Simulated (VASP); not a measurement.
The system is InSb.

```
CELL_PARAMETERS angstrom
0.00000 3.27951 3.27951
3.27951 0.00000 3.27951
3.27951 3.27951 0.00000
ATOMIC_POSITIONS crystal
In 0.00000 0.00000 0.00000
Sb 0.25000 0.25000 0.25000
```

Program: VASP 6.6.1. Alike in all runs: task single point; no spin polarisation; cell as given; cutoff (eV) 520.

Task: Order these runs on this cell by their band gap on the k mesh, lowest first.
A. level HSE06; potentials or basis VASP PAW PBE potentials, release 64 (In_d, Sb); k mesh 4 × 4 × 4; smearing fermi-dirac 0.02 eV; grid for exact exchange (PRECFOCK) Normal; share of exact exchange 0.25; screening parameter 0.2079 1/Å
B. level PBE0; potentials or basis VASP PAW PBE potentials, release 64 (In_d, Sb); k mesh 4 × 4 × 4; smearing gaussian 0.01 eV; grid for exact exchange (PRECFOCK) Normal; share of exact exchange 0.25
C. level LDA; potentials or basis VASP PAW LDA potentials, release 64 (In_d, Sb); k mesh 6 × 6 × 6; smearing fermi-dirac 0.02 eV

Result: C (metal), A (0.32 eV), B (0.99 eV).

Caveats: spin-orbit coupling is left out, which moves the levels of the heavy elements; semilocal functionals underestimate gaps, and a narrow one can read as zero (at least some runs).

Wall time of the runs with 2 atoms in the input: LDA single point, 9.4 s; HSE06 single point, 6.4 min; PBE0 single point, 7.7 min. They ran on one MPI rank of Intel Xeon 6975P-C (Granite Rapids). Launch command: `mpirun -np 1 vasp_std > vasp.out`. Each time covers all that its run computed. The hosts were shared, so the times are rough.
